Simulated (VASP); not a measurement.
# Cr (Im-3m) in VASP: further runs

The runs below take Cr through single point, with PBE.

All numbers are computed with VASP 6.6.1; they aren't measurements. Logs are shortened: lines on timing, memory, paths and dates and some standing lists are left out, and cuts for length are marked.

### Step 1. The cell of the first run

It takes space group Im-3m (No. 229, cubic). Conventional cell: a = 2.810 Å, b = 2.810 Å, c = 2.810 Å, α = 90.00°, β = 90.00°, γ = 90.00°. Within 3.2 Å of Cr (site symmetry m-3m) lie 14 Cr at 2.43 to 2.81 Å.

### Step 2. Single point, PBE (volume scaled by 0.960)

The input, INCAR:

```
SYSTEM = Cr
PREC = Accurate
ENCUT = 520
EDIFF = 1E-6
ISMEAR = 0
SIGMA = 0.05
LREAL = .False.
LASPH = .True.
NELM = 60
ALGO = Fast
ISIF = 2
LWAVE = .False.
LCHARG = .True.
GGA = PE
LELF = .True.
LVHAR = .True.
NBANDS = 12
```

The input, KPOINTS:

```
Automatic mesh
0
Gamma
  22 22 22
  0 0 0
```

The input, POSCAR:

```
Cr
1.0
   -1.4048632615      1.4048632615      1.4048632615
    1.4048632615     -1.4048632615      1.4048632615
    1.4048632615      1.4048632615     -1.4048632615
Cr
1
Direct
    0.0000000000      0.0000000000      0.0000000000
```

Potentials or basis: VASP PAW PBE potentials, release 64 (Cr_pv).

Started as:

```bash
> cat potpaw_PBE.64/Cr_pv/POTCAR > POTCAR
> mpirun -np 1 vasp_std > vasp.out
```

OUTCAR:

```text
SYSTEM = Cr
   PREC = Accurate
   ENCUT = 520
   EDIFF = 1E-6
   ISMEAR = 0
   LREAL = .False.
   LASPH = .True.
   NELM = 60
   ISIF = 2
   GGA = PE

 ion  position               nearest neighbor table
   1  0.000  0.000  0.000-

  LATTYP: Found a body centered cubic cell.
 ALAT       =     2.8097265230

  Lattice vectors:

 A1 = (  -1.4048632615,   1.4048632615,   1.4048632615)
 A2 = (   1.4048632615,  -1.4048632615,   1.4048632615)
 A3 = (   1.4048632615,   1.4048632615,  -1.4048632615)

Analysis of symmetry for initial positions (statically):
=====================================================================
 Subroutine PRICEL returns:
 Original cell was already a primitive cell.

 Routine SETGRP: Setting up the symmetry group for a
 body centered cubic supercell.

 Subroutine GETGRP returns: Found 48 space group operations
 (whereof 48 operations were pure point group operations)
 out of a pool of 48 trial point group operations.

The static configuration has the point symmetry O_h .

Analysis of symmetry for dynamics (positions and initial velocities):
=====================================================================
 Subroutine PRICEL returns:
 Original cell was already a primitive cell.

 Routine SETGRP: Setting up the symmetry group for a
 body centered cubic supercell.

 Subroutine GETGRP returns: Found 48 space group operations
 (whereof 48 operations were pure point group operations)
 out of a pool of 48 trial point group operations.

The dynamic configuration has the point symmetry O_h .

 Subroutine INISYM returns: Found 48 space group operations
 (whereof 48 operations are pure point group operations),
 and found     1 'primitive' translations

----------------------------------------------------------------------------------------

                                     Primitive cell

  volume of cell :      11.0908

  direct lattice vectors                    reciprocal lattice vectors
    -1.404863262  1.404863262  1.404863262     0.000000000  0.355906524  0.355906524
     1.404863262 -1.404863262  1.404863262     0.355906524  0.000000000  0.355906524
     1.404863262  1.404863262 -1.404863262     0.355906524  0.355906524  0.000000000

  length of vectors
     2.433294547  2.433294547  2.433294547     0.503327833  0.503327833  0.503327833

  position of ions in fractional coordinates (direct lattice)
     0.000000000  0.000000000  0.000000000

  ion indices of the primitive-cell ions
   primitive index   ion index
[... 76 lines left out ...]
   NSW    =      0    number of steps for IOM
   IBRION =     -1    ionic relax: 0-MD 1-quasi-New 2-CG
   NFREE  =      0    steps in history (QN), initial steepest desc. (CG)
   ISIF   =      2    stress and relaxation
   ISYM   =      2    0-nonsym 1-usesym 2-fastsym
   POTIM  = 0.5000    time-step for ionic-motion
   TEBEG  =    0.0;   TEEND  =   0.0 temperature during run
   PSTRESS=    0.0 pullay stress
   NELECT =      12.0000    total number of electrons
   NUPDOWN=      -1.0000    fix difference up-down
   EMIN   =  10.00;   EMAX   =-10.00  energy-range for DOS
   EFERMI =   0.00;   METHOD = LEGACY
   ISMEAR =     0;   SIGMA  =   0.05  broadening in eV -4-tet -1-fermi 0-gaus
   EFERMI_NEDOS =   21; number of points for ismear=-14 and -15
   IALGO  =     68    algorithm
   IMIX   =      4    mixing-type and parameters
     AMIX     =   0.40;   BMIX     =  1.00
     AMIX_MAG =   1.60;   BMIX_MAG =  1.00
  volume/ion in A,a.u.               =      11.09        74.84
  Fermi-wavevector in a.u.,A,eV,Ry     =   1.680665  3.175997 38.431497  2.824635
  Thomas-Fermi vector in A             =   2.764359
   LORBIT       =      0    0 simple, 1 ext, 2 COOP (PROOUT), +10 PAW based schemes
   GGA     = PE    functional components
   LHFCALC =     F    Hartree Fock is set to
   AEXX    =    0.0000 exact exchange contribution
   IVDW    =     0    specifies the selected vdW correction
   LEPSILON=     F    determine dielectric tensor
   LRPA    =     F    only Hartree local field effects (RPA)
 non-spin polarized calculation
 RMM-DIIS sequential band-by-band and
 Gauss-broadening in eV      SIGMA  =   0.05
  energy-cutoff  :      520.00
  volume of cell :       11.09
 maximum number of plane-waves:       321
   NGX =  9   NGY =  9   NGZ =  9

 number of electron      12.0000013 magnetization

 Free energy of the ion-electron system (eV)
  ---------------------------------------------------
  ext. energy  EPLUGINS =         0.00000000
  ---------------------------------------------------
  free energy    TOTEN  =        -9.49986432 eV

  energy without entropy =       -9.49849007  energy(sigma->0) =       -9.49917720

 E-fermi :  11.5747     XC(G=0): -13.9115

 val. band max:       11.5738109316   @ k =  -0.4091   0.4545   0.2727
 cond. band min:      11.5798880364   @ k =   0.4091   0.0909   0.0000
 fundamental gap:      0.0060771048
 Fermi energy:        11.5746793852

 k-point     1 :       0.0000    0.0000    0.0000
  band No.  band energies     occupation
      1     -31.1062      2.00000
      2     -31.1062      2.00000
      3     -31.1062      2.00000
      4       3.5630      2.00000
      5      10.5985      2.00000
      6      10.5985      2.00000
      7      10.5985      2.00000
      8      12.7626      0.00000
      9      12.7626      0.00000
     10      18.6950      0.00000
     11      34.1831      0.00000
     12      34.1831      0.00000
[... 331 lines left out ...]
 k-point    24 :       0.1364    0.0909    0.0000
  band No.  band energies     occupation
      1     -31.4670      2.00000
      2     -31.1988      2.00000
      3     -31.1341      2.00000
      4       5.1997      2.00000
      5      10.0746      2.00000
      6      10.2118      2.00000
      7      11.8366      0.00000
      8      12.2844      0.00000
      9      12.9029      0.00000
     10      18.6946      0.00000
     11      31.1214      0.00000
     12      32.4647      0.00000

 [... further k-points ...]
[... 5 lines left out ...]
  --------------------------------------------------------------------------------------
  -------------------------------------------------------------------------------------
  Total        0.7753166      0.7753166      0.7753166      0.0000000      0.0000000      0.0000000
  in kB      112.0024467    112.0024467    112.0024467      0.0000000      0.0000000      0.0000000
  external PRESSURE =     112.0024467 kB  Pullay stress =       0.0000000 kB

 VOLUME and BASIS-vectors are now :
 -----------------------------------------------------------------------------
  energy-cutoff  :      520.00
  volume of cell :       11.09
      direct lattice vectors                 reciprocal lattice vectors
    -1.404863262  1.404863262  1.404863262     0.000000000  0.355906524  0.355906524
     1.404863262 -1.404863262  1.404863262     0.355906524  0.000000000  0.355906524
     1.404863262  1.404863262 -1.404863262     0.355906524  0.355906524  0.000000000

 POSITION                                       TOTAL-FORCE (eV/Angst)
 -----------------------------------------------------------------------------------
      0.00000      0.00000      0.00000         0.000000     -0.000000      0.000000
 -----------------------------------------------------------------------------------
    total drift:                                0.000000      0.000000      0.000000

  FREE ENERGIE OF THE ION-ELECTRON SYSTEM (eV)
  ---------------------------------------------------
  free  energy   TOTEN  =        -9.4998643242 eV

  energy  without entropy=       -9.4984900720  energy(sigma->0) =       -9.49917720
```

Run time: 15 s. Hardware: 1 thread of Intel Xeon 6975P-C (Granite Rapids), shared host; peak memory 0.15 GiB.

Results:

```
Free energy            : -9.4999 eV
Pressure               : 11.2 GPa
Band gap on the k mesh : zero (band 6 reaches 14.15 eV, above the bottom of band 7 at 10.60 eV)
```

Caveat: the cell differs from its parent crystal (volume scaled by 0.960); the run has no spin polarisation.

### Step 3. Single point, PBE

This run uses another cell than the first one, of 11.28 Å³/atom, 1.017 times its volume.

The input, INCAR:

```
SYSTEM = Cr
ALGO     = Fast           ! electronic algorithm
EDIFF    = 1E-6           ! SCF threshold, eV
ENCUT    = 520            ! plane-wave cutoff, eV
GGA      = PE             ! functional
ISIF     = 2              ! what is computed and relaxed
ISMEAR   = 0              ! smearing method
LASPH    = .TRUE.         ! aspherical terms in the spheres
LCHARG   = .FALSE.        ! write CHGCAR
LREAL    = .FALSE.        ! projectors in reciprocal space
LWAVE    = .FALSE.        ! write WAVECAR
NBANDS   = 12             ! bands
NELM     = 60             ! most SCF steps
PREC     = Accurate       ! precision mode
SIGMA    = 0.05           ! smearing width, eV
```

The input, KPOINTS:

```
k-points
0
G
  22 22 22
  0 0 0
```

The input, POSCAR:

```
Cr
1.0
   -1.4128508146      1.4128508146      1.4128508146
    1.4128508146     -1.4128508146      1.4128508146
    1.4128508146      1.4128508146     -1.4128508146
Cr
1
Direct
    0.0000000000      0.0000000000      0.0000000000
```

Potentials or basis: VASP PAW PBE potentials, release 64 (Cr_pv).

Started as:

```bash
> cat potpaw_PBE.64/Cr_pv/POTCAR > POTCAR
> mpirun -np 1 vasp_std > vasp.out
```

Run time: 15 s. Hardware: 1 thread of Intel Xeon 6975P-C (Granite Rapids), shared host; peak memory 0.15 GiB.

The run converged. Its results:

```yaml
Free_energy: -9.5099 eV
Pressure: 6.2 GPa
Band_gap_on_the_k_mesh: zero (band 6 reaches 13.84 eV, above the bottom of band 7 at 10.37 eV)
```

Levels at points of the mesh, in eV from the Fermi level:
```csv
k point,band 3,band 4,band 5,band 6,band 7,band 8,band 9,band 10
"(0.00, 0.00, 0.00)",-42.70,-7.95,-0.95,-0.95,-0.95,1.17,1.17,7.11
"(0.50, 0.00, 0.00)",-42.71,-4.56,-2.55,1.17,1.17,1.52,2.92,7.10
"(0.50, 0.50, 0.50)",-43.38,-4.47,-4.47,2.52,2.52,2.52,7.11,10.82
```

Caveat: the run has no spin polarisation. Spin polarisation is off, so any magnetic state and its effect on volume and gap are missing.
